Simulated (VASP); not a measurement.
Here is a VASP 6.6.1 calculation.

INCAR

```
SYSTEM = Br
PREC = Accurate
ENCUT = 500
EDIFF = 1E-6
ISMEAR = -1
SIGMA = 0.1
LREAL = .False.
LASPH = .True.
NELM = 120
ALGO = Normal
ISIF = 2
LWAVE = .False.
LCHARG = .False.
GGA = CA
NBANDS = 10
GGA_COMPAT = .False.
```

Contents of KPOINTS:

```
regular mesh
0
Gamma
  12 12 12
  0 0 0
```

File POSCAR:

```
Br
1.0
    2.7482800887      0.0000000000      0.0000000000
    0.0000000000      2.7482800887      0.0000000000
    0.0000000000      0.0000000000      2.7482800887
Br
1
Direct
    0.0000000000      0.0000000000      0.0000000000
```

Potentials or basis: VASP PAW LDA potentials, release 64 (Br).

Command:

```sh
$ cat potpaw_LDA.64/Br/POTCAR > POTCAR
$ mpirun -np 1 vasp_std > vasp.out
```

Estimate the band gap on the k mesh.

zero (an odd number of electrons rules out a gap without spin polarisation).

Predict the pressure.

21.1 GPa.

Caveat: the cell stands under pressure; an odd number of electrons without spin polarisation forces a metal; a magnetic or distorted state may lie lower.

The LDA single point behind this took 4.9 s on one MPI rank of Intel Xeon 8481C. The host was shared with other jobs, which can slow a run.
